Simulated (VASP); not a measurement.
A run of VASP 6.6.1 is set up as follows.

The input INCAR:

```
ALGO = Normal
EDIFF = 1E-6
ENCUT = 600
GGA = PE
GGA_COMPAT = False
ISIF = 2
ISMEAR = 0
LASPH = True
LCHARG = True
LELF = True
LREAL = False
LVHAR = True
LWAVE = False
NBANDS = 23
NELM = 120
PREC = Accurate
SIGMA = 0.2
```

Contents of KPOINTS:

```
k-points
0
Gamma
  5 5 2
```

The input POSCAR:

```
MgSi4N2
1.0
    3.1675216470      0.0000000000      0.0000000000
    0.0000000000      3.1675216470      0.0000000000
    0.0000000000      0.0000000000      9.1602665285
Mg Si N
1 4 2
Direct
    0.5000000000      0.5000000000      0.0000000000
    0.5000000000      0.5000000000      0.5000000000
    0.0000000000      0.0000000000      0.5000000000
    0.5000000000      0.0000000000      0.7516786718
    0.0000000000      0.5000000000      0.2483213282
    0.5000000000      0.0000000000      0.1676887586
    0.0000000000      0.5000000000      0.8323112414
```

Potentials or basis: VASP PAW PBE potentials, release 64 (Mg, Si, N).

The run is started by

```console
$ cat potpaw_PBE.64/Mg/POTCAR potpaw_PBE.64/Si/POTCAR potpaw_PBE.64/N/POTCAR > POTCAR
$ mpirun -np 1 vasp_std > vasp.out
```

Task: What does it give for the band gap on the k mesh?

Result: Zero (bands 14 and 15 overlap by 2.77 eV).

Task: What does it give for the largest force?

Result: 0.028 eV/Å.

Forces in eV/Å, atoms in the order of the input:
```
Mg   0.000  0.000  0.000
Si   0.000  0.000  0.000
Si   0.000  0.000  0.000
Si   0.000  0.000 -0.018
Si   0.000  0.000  0.018
N    0.000  0.000 -0.028
N    0.000  0.000  0.028
```

Caveat: the k points lie up to 0.40 Å⁻¹ apart, too coarse for converged energies and pressures of a metal.

Run time: the PBE single point behind this (7 atoms in its input) took 48 s of wall time on one MPI rank of Intel Xeon 8481C. The host was shared, so the time is rough.
